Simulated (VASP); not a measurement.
# Ga2O3 (d.b) (R-3c) in VASP: further runs, part 2 of 2

VASP 6.6.1. The steps go on from the part before.

### 3 Single point, PBE+D3(BJ)

This run uses another cell than the first one, of 9.89 Å³/atom, 1.018 times its volume.

INCAR

```
SYSTEM = Ga2O3
PREC     = Accurate       ! precision mode
ENCUT    = 600            ! plane-wave cutoff, eV
EDIFF    = 1E-6           ! SCF threshold, eV
ISMEAR   = 0              ! smearing method
SIGMA    = 0.02           ! smearing width, eV
LREAL    = .False.        ! projectors in reciprocal space
LASPH    = .True.         ! aspherical terms in the spheres
NELM     = 120            ! most SCF steps
ALGO     = Normal         ! electronic algorithm
ISIF     = 2              ! what is computed and relaxed
LWAVE    = .False.        ! write WAVECAR
LCHARG   = .False.        ! write CHGCAR
GGA      = PE             ! functional
IVDW     = 12             ! dispersion correction
NBANDS   = 55             ! bands
GGA_COMPAT= .False.
```

KPOINTS

```
Automatic mesh
0
Gamma
  6 6 6
  0 0 0
```

POSCAR

```
Ga2O3
1.0
    2.5161843272      1.4527197154      4.5105405420
   -2.5161843272      1.4527197154      4.5105405420
    0.0000000000     -2.9054393806      4.5105405581
Ga O
4 6
Direct
    0.3559062404      0.3559062404      0.3559062404
    0.1440937596      0.1440937596      0.1440937596
    0.6440937596      0.6440937596      0.6440937596
    0.8559062404      0.8559062404      0.8559062404
    0.5531578652      0.9468421348      0.2500000000
    0.2500000000      0.5531578652      0.9468421348
    0.9468421348      0.2500000000      0.5531578652
    0.4468421348      0.0531578652      0.7500000000
    0.7500000000      0.4468421348      0.0531578652
    0.0531578652      0.7500000000      0.4468421348
```

Potentials or basis: VASP PAW PBE potentials, release 64 (Ga_d, O).

Launch:

```sh
$ cat potpaw_PBE.64/Ga_d/POTCAR potpaw_PBE.64/O/POTCAR > POTCAR
$ mpirun -np 1 vasp_std > vasp.out
```

OUTCAR:

```text
SYSTEM = Ga2O3
   PREC = Accurate
   ENCUT = 600
   EDIFF = 1E-6
   ISMEAR = 0
   LREAL = .False.
   LASPH = .True.
   NELM = 120
   ISIF = 2
   GGA = PE
   IVDW = 12
 IVDW          = 12

 ion  position               nearest neighbor table
   1  0.356  0.356  0.356-  10 1.94   8 1.94   9 1.94   5 2.09   6 2.09   7 2.09   2 2.87
   2  0.144  0.144  0.144-   9 1.94   8 1.94  10 1.94   5 2.09   7 2.09   6 2.09   1 2.87
   3  0.644  0.644  0.644-   7 1.94   5 1.94   6 1.94   8 2.09   9 2.09  10 2.09   4 2.87
   4  0.856  0.856  0.856-   6 1.94   5 1.94   7 1.94   8 2.09  10 2.09   9 2.09   3 2.87
   5  0.553  0.947  0.250-   3 1.94   4 1.94   1 2.09   2 2.09
   6  0.250  0.553  0.947-   4 1.94   3 1.94   1 2.09   2 2.09
   7  0.947  0.250  0.553-   3 1.94   4 1.94   2 2.09   1 2.09
   8  0.447  0.053  0.750-   1 1.94   2 1.94   3 2.09   4 2.09
   9  0.750  0.447  0.053-   2 1.94   1 1.94   3 2.09   4 2.09
  10  0.053  0.750  0.447-   1 1.94   2 1.94   4 2.09   3 2.09

  LATTYP: Found a trigonal (rhomboedric) cell.
 ALAT       =     5.3653102539
 COS(alpha) =     0.5601291115

  Lattice vectors:

 A1 = (   2.5161843272,   1.4527197154,   4.5105405420)
 A2 = (  -2.5161843272,   1.4527197154,   4.5105405420)
 A3 = (   0.0000000000,  -2.9054393806,   4.5105405581)

Analysis of symmetry for initial positions (statically):
=====================================================================
 Subroutine PRICEL returns:
 Original cell was already a primitive cell.

 Routine SETGRP: Setting up the symmetry group for a
 trigonal (rhombohedral) supercell.

 Subroutine GETGRP returns: Found 12 space group operations
 (whereof  6 operations were pure point group operations)
 out of a pool of 12 trial point group operations.

The static configuration has the point symmetry S_6 .
 The point group associated with its full space group is D_3d.

Analysis of symmetry for dynamics (positions and initial velocities):
=====================================================================
 Subroutine PRICEL returns:
 Original cell was already a primitive cell.

 Routine SETGRP: Setting up the symmetry group for a
 trigonal (rhombohedral) supercell.

 Subroutine GETGRP returns: Found 12 space group operations
 (whereof  6 operations were pure point group operations)
 out of a pool of 12 trial point group operations.

The dynamic configuration has the point symmetry S_6 .
 The point group associated with its full space group is D_3d.

 Subroutine INISYM returns: Found 12 space group operations
 (whereof  6 operations are pure point group operations),
 and found     1 'primitive' translations

----------------------------------------------------------------------------------------

                                     Primitive cell

  volume of cell :      98.9246

  direct lattice vectors                    reciprocal lattice vectors
     2.516184327  1.452719715  4.510540542     0.198713582  0.114727340  0.073900972
    -2.516184327  1.452719715  4.510540542    -0.198713582  0.114727340  0.073900972
     0.000000000 -2.905439381  4.510540558     0.000000000 -0.229454680  0.073900973

  length of vectors
     5.365310254  5.365310254  5.365310254     0.241061826  0.241061826  0.241061826

  position of ions in fractional coordinates (direct lattice)
     0.355906240  0.355906240  0.355906240
     0.144093760  0.144093760  0.144093760
[... 77 lines left out ...]
   total plane-waves  NPLWV = 110592
   dimension x,y,z NGX =    48 NGY =   48 NGZ =   48
   dimension x,y,z NGXF=    96 NGYF=   96 NGZF=   96
   ions per type =               4   6
   NGX,Y,Z   is equivalent  to a cutoff of  14.87, 14.87, 14.87 a.u.
   NGXF,Y,Z  is equivalent  to a cutoff of  29.75, 29.75, 29.75 a.u.
 SYSTEM =  Ga2O3
   PREC   = accura    normal or accurate (medium, high low for compatibility)
   ISTART =      0    job   : 0-new  1-cont  2-samecut
   ICHARG =      2    charge: 1-file 2-atom 10-const
   ISPIN  =      1    spin polarized calculation?
   LNONCOLLINEAR =      F non collinear calculations
   LSORBIT =      F    spin-orbit coupling
   LASPH  =      T    aspherical Exc in radial PAW
   ENCUT  =  600.0 eV  44.10 Ry    6.64 a.u.  10.72 10.72 10.72*2*pi/ulx,y,z
   NELM   =    120;   NELMIN=  2; NELMDL= -5     # of ELM steps
   EDIFF  = 0.1E-05   stopping-criterion for ELM
   LREAL  =      F    real-space projection
   EDIFFG = 0.1E-04   stopping-criterion for IOM
   NSW    =      0    number of steps for IOM
   IBRION =     -1    ionic relax: 0-MD 1-quasi-New 2-CG
   NFREE  =      0    steps in history (QN), initial steepest desc. (CG)
   ISIF   =      2    stress and relaxation
   ISYM   =      2    0-nonsym 1-usesym 2-fastsym
   POTIM  = 0.5000    time-step for ionic-motion
   TEBEG  =    0.0;   TEEND  =   0.0 temperature during run
   PSTRESS=    0.0 pullay stress
   NELECT =      88.0000    total number of electrons
   NUPDOWN=      -1.0000    fix difference up-down
   EMIN   =  10.00;   EMAX   =-10.00  energy-range for DOS
   EFERMI =   0.00;   METHOD = LEGACY
   ISMEAR =     0;   SIGMA  =   0.02  broadening in eV -4-tet -1-fermi 0-gaus
   EFERMI_NEDOS =   21; number of points for ismear=-14 and -15
   IALGO  =     38    algorithm
   IMIX   =      4    mixing-type and parameters
     AMIX     =   0.40;   BMIX     =  1.00
     AMIX_MAG =   1.60;   BMIX_MAG =  1.00
  volume/ion in A,a.u.               =       9.89        66.76
  Fermi-wavevector in a.u.,A,eV,Ry     =   1.574470  2.975317 33.728235  2.478955
  Thomas-Fermi vector in A             =   2.675599
   LORBIT       =      0    0 simple, 1 ext, 2 COOP (PROOUT), +10 PAW based schemes
   GGA     = PE    functional components
   LHFCALC =     F    Hartree Fock is set to
   AEXX    =    0.0000 exact exchange contribution
   IVDW    =    12    specifies the selected vdW correction
   LEPSILON=     F    determine dielectric tensor
   LRPA    =     F    only Hartree local field effects (RPA)
 non-spin polarized calculation
 Gauss-broadening in eV      SIGMA  =   0.02
  energy-cutoff  :      600.00
  volume of cell :       98.92
 maximum number of plane-waves:      3316
 NGX is ok and might be reduce to    48
   NGX = 21   NGY = 21   NGZ = 21

 number of electron      87.9999995 magnetization

 Free energy of the ion-electron system (eV)
  ---------------------------------------------------
  ext. energy  EPLUGINS =         0.00000000
  ---------------------------------------------------
  free energy    TOTEN  =       -59.37876603 eV

  energy without entropy =      -59.37876603  energy(sigma->0) =      -59.37876603

 E-fermi :   4.4259     XC(G=0): -12.0567

 val. band max:        4.2801175471   @ k =  -0.1667   0.1667   0.0000
 cond. band min:       6.8448892627   @ k =   0.0000   0.0000   0.0000
 fundamental gap:      2.5647717155
 Fermi energy:         4.4258644627

 k-point     1 :       0.0000    0.0000    0.0000
  band No.  band energies     occupation
      1     -14.5317      2.00000
      2     -12.6117      2.00000
      3     -12.6117      2.00000
      4     -12.5832      2.00000
      5     -12.5689      2.00000
      6     -12.5689      2.00000
[... 1381 lines left out ...]
     54      16.1573      0.00000
     55      16.4549      0.00000

 [... further k-points ...]

------------------------ aborting loop because EDIFF is reached ----------------------------------------

 Edisp (eV)   -2.11009

 E8    (eV) :    -0.8255

  FORCE on cell =-STRESS in cart. coord.  units (eV):
  Direction    XX          YY          ZZ          XY          YZ          ZX
  --------------------------------------------------------------------------------------
  -------------------------------------------------------------------------------------
  Total       0.45918     0.45918     0.38616     0.00000    -0.00000     0.00000
  in kB       7.43685     7.43685     6.25430     0.00000    -0.00000     0.00000
  external pressure =        7.04 kB  Pullay stress =        0.00 kB

 VOLUME and BASIS-vectors are now :
 -----------------------------------------------------------------------------
  energy-cutoff  :      600.00
  volume of cell :       98.92
      direct lattice vectors                 reciprocal lattice vectors
     2.516184327  1.452719715  4.510540542     0.198713582  0.114727340  0.073900972
    -2.516184327  1.452719715  4.510540542    -0.198713582  0.114727340  0.073900972
     0.000000000 -2.905439381  4.510540558     0.000000000 -0.229454680  0.073900973

 POSITION                                       TOTAL-FORCE (eV/Angst)
 -----------------------------------------------------------------------------------
      0.00000      0.00000      4.81599         0.000000      0.000000      0.014461
      0.00000      0.00000      1.94982         0.000000     -0.000000     -0.014461
      0.00000      0.00000      8.71563         0.000000     -0.000000     -0.014461
      0.00000      0.00000     11.58180         0.000000      0.000000      0.014461
     -0.99058      1.45272      7.89345         0.003207      0.000000     -0.000000
     -0.76280     -1.58423      7.89345        -0.001603      0.002777     -0.000000
      1.75338      0.13151      7.89345        -0.001603     -0.002777      0.000000
      0.99058     -1.45272      5.63818        -0.003207      0.000000     -0.000000
      0.76280      1.58423      5.63818         0.001603     -0.002777      0.000000
     -1.75338     -0.13151      5.63818         0.001603      0.002777     -0.000000
 -----------------------------------------------------------------------------------
    total drift:                                0.000000      0.000000     -0.000000

  FREE ENERGIE OF THE ION-ELECTRON SYSTEM (eV)
  ---------------------------------------------------
  free  energy   TOTEN  =       -61.4888538358 eV

  energy  without entropy=      -61.4888538358  energy(sigma->0) =      -61.48885384
```

Wall time 3.4 min (1 thread of Intel Xeon Platinum 8488C (Sapphire Rapids), shared host); peak memory 0.4 GiB.

What came out:

```
Free energy                : -61.4889 eV
Pressure                   : 0.7 GPa
Largest force              : 0.014 eV/Å
Band gap on the k mesh     : 2.56 eV, indirect (least direct gap 2.81 eV)
Dispersion energy per atom : -0.211 eV
```

Forces on the atoms (eV/Å):
```
Ga   0.000  0.000  0.014
Ga   0.000  0.000 -0.014
Ga   0.000  0.000 -0.014
Ga   0.000  0.000  0.014
O    0.003  0.000  0.000
O   -0.002  0.003  0.000
O   -0.002 -0.003  0.000
O   -0.003  0.000  0.000
O    0.002 -0.003  0.000
O    0.002  0.003  0.000
```
